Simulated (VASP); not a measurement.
# Hf2Mg (Fd-3m) in VASP: a series of runs, part 2 of 2

VASP 6.6.1. The steps go on from the part before.

## (4) Relaxation of cell and atoms, PBE

This run uses another cell than the first one, of 25.95 Å³/atom.

File INCAR:

```
PREC = Accurate
ENCUT = 600
EDIFF = 1E-7
ISMEAR = 0
SIGMA = 0.1
LREAL = False
LASPH = True
NELM = 120
ALGO = Normal
ISIF = 3
LWAVE = False
LCHARG = False
GGA = PE
IBRION = 2
NSW = 90
EDIFFG = -0.04
GGA_COMPAT = False
NELMIN = 4
```

File KPOINTS:

```
Automatic mesh
0
Gamma
  4 4 4
```

File POSCAR:

```
Hf2Mg
1.0
    0.0000000000      4.2698709020      4.2698709020
    4.2698709020      0.0000000000      4.2698709020
    4.2698709020      4.2698709020      0.0000000000
Mg Hf
2 4
Direct
    0.5000000000      0.5000000000      0.5000000000
    0.7500000000      0.7500000000      0.7500000000
    0.6250000000      0.6250000000      0.6250000000
    0.1250000000      0.6250000000      0.6250000000
    0.6250000000      0.6250000000      0.1250000000
    0.6250000000      0.1250000000      0.6250000000
```

Potentials or basis: VASP PAW PBE potentials, release 64 (Mg, Hf_pv).

Started as:

```sh
$ cat potpaw_PBE.64/Mg/POTCAR potpaw_PBE.64/Hf_pv/POTCAR > POTCAR
$ mpirun -np 1 vasp_std > vasp.out
```

OUTCAR:

```text
PREC = Accurate
   ENCUT = 600
   EDIFF = 1E-7
   ISMEAR = 0
   LREAL = False
   LASPH = True
   NELM = 120
   ISIF = 3
   GGA = PE
   IBRION = 2
   NSW = 90
   EDIFFG = -0.04
   NELMIN = 4

 ion  position               nearest neighbor table
   1  0.500  0.500  0.500-   4 1.85   5 1.85   6 1.85   3 1.85
   2  0.750  0.750  0.750-   4 1.85   5 1.85   6 1.85   3 1.85
   3  0.625  0.625  0.625-   1 1.85   2 1.85   4 3.02   5 3.02   6 3.02   5 3.02   6 3.02   4 3.02

   4  0.125  0.625  0.625-   1 1.85   2 1.85   3 3.02   5 3.02   6 3.02   3 3.02   5 3.02   6 3.02

   5  0.625  0.625  0.125-   1 1.85   2 1.85   3 3.02   3 3.02   4 3.02   6 3.02   6 3.02   4 3.02

   6  0.625  0.125  0.625-   1 1.85   2 1.85   3 3.02   5 3.02   3 3.02   4 3.02   5 3.02   4 3.02

 -----------------------------------------------------------------------------
|                                                                             |
|           W    W    AA    RRRRR   N    N  II  N    N   GGGG   !!!           |
|           W    W   A  A   R    R  NN   N  II  NN   N  G    G  !!!           |
|           W    W  A    A  R    R  N N  N  II  N N  N  G       !!!           |
|           W WW W  AAAAAA  RRRRR   N  N N  II  N  N N  G  GGG   !            |
|           WW  WW  A    A  R   R   N   NN  II  N   NN  G    G                |
|           W    W  A    A  R    R  N    N  II  N    N   GGGG   !!!           |
|                                                                             |
|     The distance between some ions is very small. Please check the          |
|     nearest-neighbor list in the OUTCAR file.                               |
|     I HOPE YOU KNOW WHAT YOU ARE DOING!                                     |
|                                                                             |
 -----------------------------------------------------------------------------

  LATTYP: Found a face centered cubic cell.
 ALAT       =     8.5397418040

  Lattice vectors:

 A1 = (   0.0000000000,   4.2698709020,   4.2698709020)
 A2 = (   4.2698709020,   0.0000000000,   4.2698709020)
 A3 = (   4.2698709020,   4.2698709020,   0.0000000000)

Analysis of symmetry for initial positions (statically):
=====================================================================
 Subroutine PRICEL returns:
 Original cell was already a primitive cell.

 Routine SETGRP: Setting up the symmetry group for a
 face centered cubic supercell.

 Subroutine GETGRP returns: Found 48 space group operations
 (whereof 24 operations were pure point group operations)
 out of a pool of 48 trial point group operations.

The static configuration has the point symmetry T_d .
 The point group associated with its full space group is O_h .

Analysis of symmetry for dynamics (positions and initial velocities):
=====================================================================
 Subroutine PRICEL returns:
 Original cell was already a primitive cell.

 Routine SETGRP: Setting up the symmetry group for a
 face centered cubic supercell.

 Subroutine GETGRP returns: Found 48 space group operations
 (whereof 24 operations were pure point group operations)
 out of a pool of 48 trial point group operations.

The dynamic configuration has the point symmetry T_d .
 The point group associated with its full space group is O_h .

 Subroutine INISYM returns: Found 48 space group operations
 (whereof 24 operations are pure point group operations),
 and found     1 'primitive' translations

----------------------------------------------------------------------------------------

                                     Primitive cell

  volume of cell :     155.6948

  direct lattice vectors                    reciprocal lattice vectors
[... 37 lines left out ...]
     0.029274890  0.029274890 -0.029274890     0.000000000  0.000000000  0.250000000

  Length of vectors
     0.050705596  0.050705596  0.050705596

  Shift w.r.t. Gamma in fractional coordinates (k-lattice)
     0.000000000  0.000000000  0.000000000

 Subroutine IBZKPT returns following result:
 ===========================================

 Found      8 irreducible k-points:

 Following reciprocal coordinates:
            Coordinates               Weight
  0.000000  0.000000  0.000000      1.000000
  0.250000  0.000000  0.000000      8.000000
  0.500000  0.000000  0.000000      4.000000
  0.250000  0.250000  0.000000      6.000000
  0.500000  0.250000  0.000000     24.000000
 -0.250000  0.250000  0.000000     12.000000
  0.500000  0.500000  0.000000      3.000000
 -0.250000  0.500000  0.250000      6.000000
   k-points           NKPTS =      8   k-points in BZ     NKDIM =      8   number of bands    NBANDS=     26
   number of dos      NEDOS =    301   number of ions     NIONS =      6
   total plane-waves  NPLWV = 110592
   dimension x,y,z NGX =    48 NGY =   48 NGZ =   48
   dimension x,y,z NGXF=    96 NGYF=   96 NGZF=   96
   ions per type =               2   4
   NGX,Y,Z   is equivalent  to a cutoff of  13.21, 13.21, 13.21 a.u.
   NGXF,Y,Z  is equivalent  to a cutoff of  26.43, 26.43, 26.43 a.u.
 SYSTEM =  unknown system
   PREC   = accura    normal or accurate (medium, high low for compatibility)
   ISTART =      0    job   : 0-new  1-cont  2-samecut
   ICHARG =      2    charge: 1-file 2-atom 10-const
   ISPIN  =      1    spin polarized calculation?
   LNONCOLLINEAR =      F non collinear calculations
   LSORBIT =      F    spin-orbit coupling
   LASPH  =      T    aspherical Exc in radial PAW
   ENCUT  =  600.0 eV  44.10 Ry    6.64 a.u.  12.06 12.06 12.06*2*pi/ulx,y,z
   NELM   =    120;   NELMIN=  4; NELMDL= -5     # of ELM steps
   EDIFF  = 0.1E-06   stopping-criterion for ELM
   LREAL  =      F    real-space projection
   EDIFFG = -.4E-01   stopping-criterion for IOM
   NSW    =     90    number of steps for IOM
   IBRION =      2    ionic relax: 0-MD 1-quasi-New 2-CG
   NFREE  =      1    steps in history (QN), initial steepest desc. (CG)
   ISIF   =      3    stress and relaxation
   ISYM   =      2    0-nonsym 1-usesym 2-fastsym
   POTIM  = 0.5000    time-step for ionic-motion
   TEBEG  =    0.0;   TEEND  =   0.0 temperature during run
   PSTRESS=    0.0 pullay stress
   NELECT =      44.0000    total number of electrons
   NUPDOWN=      -1.0000    fix difference up-down
   EMIN   =  10.00;   EMAX   =-10.00  energy-range for DOS
   EFERMI =   0.00;   METHOD = LEGACY
   ISMEAR =     0;   SIGMA  =   0.10  broadening in eV -4-tet -1-fermi 0-gaus
   EFERMI_NEDOS =   21; number of points for ismear=-14 and -15
   IALGO  =     38    algorithm
   IMIX   =      4    mixing-type and parameters
     AMIX     =   0.40;   BMIX     =  1.00
     AMIX_MAG =   1.60;   BMIX_MAG =  1.00
  volume/ion in A,a.u.               =      25.95       175.11
  Fermi-wavevector in a.u.,A,eV,Ry     =   1.074322  2.030173 15.703394  1.154167
  Thomas-Fermi vector in A             =   2.210146
   LORBIT       =      0    0 simple, 1 ext, 2 COOP (PROOUT), +10 PAW based schemes
   GGA     = PE    functional components
   LHFCALC =     F    Hartree Fock is set to
   AEXX    =    0.0000 exact exchange contribution
   IVDW    =     0    specifies the selected vdW correction
   LEPSILON=     F    determine dielectric tensor
   LRPA    =     F    only Hartree local field effects (RPA)
 conjugate gradient relaxation of ions
 non-spin polarized calculation
 Gauss-broadening in eV      SIGMA  =   0.10
  energy-cutoff  :      600.00
  volume of cell :      155.69
 maximum number of plane-waves:      5218
   NGX = 25   NGY = 25   NGZ = 25

--------------------------------------- Ionic step        1  -------------------------------------------

 number of electron      43.9999997 magnetization

 Free energy of the ion-electron system (eV)
  ---------------------------------------------------
  ext. energy  EPLUGINS =         0.00000000
  ---------------------------------------------------
  free energy    TOTEN  =         8.93152547 eV

  energy without entropy =        8.96363601  energy(sigma->0) =        8.94758074

 E-fermi :   1.9316     XC(G=0):  -8.8990

 val. band max:        1.8805108383   @ k =  -0.2500   0.2500   0.0000
 cond. band min:       1.9879863529   @ k =   0.5000   0.2500   0.0000
 fundamental gap:      0.1074755146
 Fermi energy:         1.9316114627

 k-point     1 :       0.0000    0.0000    0.0000
  band No.  band energies     occupation
      1     -30.4082      2.00000
      2     -29.5880      2.00000
      3     -29.5880      2.00000
      4     -29.5880      2.00000
      5     -28.7502      2.00000
      6     -28.7502      2.00000
[... 420 lines left out ...]
--------------------------------------- Ionic step        6  -------------------------------------------

 number of electron      43.9999990 magnetization

 Free energy of the ion-electron system (eV)
  ---------------------------------------------------
  ext. energy  EPLUGINS =         0.00000000
  ---------------------------------------------------
  free energy    TOTEN  =       -21.03253288 eV

  energy without entropy =      -20.94027573  energy(sigma->0) =      -20.98640430

 E-fermi :  -1.1537     XC(G=0):  -5.2450

 val. band max:       -1.1801775745   @ k =   0.2500   0.0000   0.0000
 cond. band min:      -1.1429984840   @ k =   0.5000   0.2500   0.0000
 fundamental gap:      0.0371790906
 Fermi energy:        -1.1537196949

 k-point     1 :       0.0000    0.0000    0.0000
  band No.  band energies     occupation
      1     -33.6910      2.00000
      2     -33.6910      2.00000
      3     -33.6902      2.00000
      4     -33.6902      2.00000
      5     -33.6902      2.00000
      6     -33.6849      2.00000
[... 254 lines left out ...]
  FREE ENERGIE OF THE ION-ELECTRON SYSTEM (eV)
  ---------------------------------------------------
  free  energy   TOTEN  =       -21.0325328782 eV

  energy  without entropy=      -20.9402757315  energy(sigma->0) =      -20.98640430

 reached required accuracy - stopping structural energy minimisation
```

It took 5.2 min on 1 thread of Intel Xeon 8481C, shared host; peak memory 0.36 GiB.

Results:

| Item | Value |
| --- | --- |
| Free energy | -21.0325 eV |
| Relaxed volume | 76.36 Å³/atom |
| Relaxed cell | a = 8.653 Å, b = 8.653 Å, c = 8.653 Å, α = 60.00°, β = 60.00°, γ = 60.00° |
| Space group after relaxing (to 0.1 Å) | Fd-3m (No. 227) |
| Energy gained by relaxing | 4994.0 meV/atom |
| Ionic steps | 6 |
| Pressure after relaxing | 0.1 GPa |
| Band gap on the k mesh | zero (bands 22 and 23 overlap by 0.09 eV) |

The path:
| step | energy change (eV) | largest force (eV/Å) | pressure (GPa) | volume (Å³) |
| --- | --- | --- | --- | --- |
| 1 | 0.0000 | 0.0000 | 73.02 | 155.69 |
| 2 | -29.2493 | 0.0000 | -1.27 | 603.16 |
| 3 | -29.6738 | 0.0000 | 1.70 | 399.90 |
| 4 | -29.9279 | 0.0000 | -0.43 | 488.54 |
| 5 | -29.9637 | 0.0000 | -0.08 | 466.68 |
| 6 | -29.9641 | 0.0000 | 0.07 | 458.15 |

Final structure:
```cif
data_structure
_symmetry_space_group_name_H-M 'P 1'
_symmetry_Int_Tables_number 1
_cell_length_a 8.6531
_cell_length_b 8.6531
_cell_length_c 8.6531
_cell_angle_alpha 60.000
_cell_angle_beta 60.000
_cell_angle_gamma 60.000
_cell_volume 458.15
loop_
_atom_site_label
_atom_site_type_symbol
_atom_site_fract_x
_atom_site_fract_y
_atom_site_fract_z
_atom_site_occupancy
Mg1 Mg 0.50000 0.50000 0.50000 1
Mg2 Mg 0.75000 0.75000 0.75000 1
Hf1 Hf 0.62500 0.62500 0.62500 1
Hf2 Hf 0.12500 0.62500 0.62500 1
Hf3 Hf 0.62500 0.62500 0.12500 1
Hf4 Hf 0.62500 0.12500 0.62500 1
```

Caveat: the volume moved by over 15 % at a fixed basis, so the end points are rough; spin-orbit coupling is left out, which moves the levels of the heavy elements.

## (5) The runs side by side

| task | cell | gap on the mesh (eV) | pressure (GPa) |
| --- | --- | --- | --- |
| single point | a = 8.660 Å, angles 60.0°, 6 atoms | none | 0.1 |
| single point | a = 6.039 Å, angles 60.0°, 6 atoms | - | 73.0 |
| relaxation of cell and atoms | relaxed from a = 6.039 Å, angles 60.0°, 6 atoms | none | 0.1 |

Alike in all rows: level PBE; potentials or basis VASP PAW PBE potentials, release 64 (Mg, Hf_pv); no spin polarisation; k mesh 4 × 4 × 4; cutoff (eV) 600; smearing gaussian 0.1 eV.

Caveats: spin-orbit coupling is left out, which moves the levels of the heavy elements; atoms lie so close that the PAW spheres overlap strongly, which falsifies energies and pressures (at least some runs); the cell stands under pressure (at least some runs); the volume moved by over 15 % at a fixed basis, so the end points are rough (at least some runs).

Absolute energies hang on the potentials; compare differences alone.

The gap in the log of VASP goes by the Fermi energy; the results here count the filled bands.